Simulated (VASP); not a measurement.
Here is a VASP 6.6.1 calculation.

INCAR

```
SYSTEM = CdSiN2
PREC = Accurate ; ENCUT = 520
EDIFF = 1E-6 ; ISMEAR = 0
SIGMA = 0.01 ; LREAL = .FALSE.
LASPH = .TRUE. ; NELM = 80
ALGO = Normal ; ISIF = 2
LWAVE = .FALSE. ; LCHARG = .FALSE.
GGA = PE ; NBANDS = 21
```

File KPOINTS:

```
regular mesh
0
G
  8 8 4
  0 0 0
```

The input POSCAR:

```
CdSiN2
1.0
    3.0004336773      0.0000000000      0.0000000000
    0.0000000000      3.0004336773      0.0000000000
    0.0000000000      0.0000000000      5.0332824382
Cd N Si
1 2 1
Direct
    0.0000000000      0.0000000000      0.0000000000
    0.0000000000      0.5000000000      0.3198118653
    0.5000000000      0.0000000000      0.6801881347
    0.5000000000      0.5000000000      0.5000000000
```

Potentials or basis: VASP PAW PBE potentials, release 64 (Cd, N, Si).

Launch:

```sh
$ cat potpaw_PBE.64/Cd/POTCAR potpaw_PBE.64/N/POTCAR potpaw_PBE.64/Si/POTCAR > POTCAR
$ mpirun -np 1 vasp_std > vasp.out
```

What does it give for the band gap on the k mesh?

1.41 eV (least direct gap 1.43 eV).

Estimate the largest force.

0.114 eV/Å.

Estimate the pressure.

13.6 GPa.

Stress tensor (GPa, compression positive):
```
13.16  0.00  0.00
 0.00 13.16  0.00
 0.00  0.00 14.39
```

Caveat: the cell stands under pressure. A k mesh can miss the band edges.

A run of the PBE single point behind this (4 atoms in its input) took 17 s of wall time on one MPI rank of Intel Xeon 8481C. The host was shared, so the time is rough.
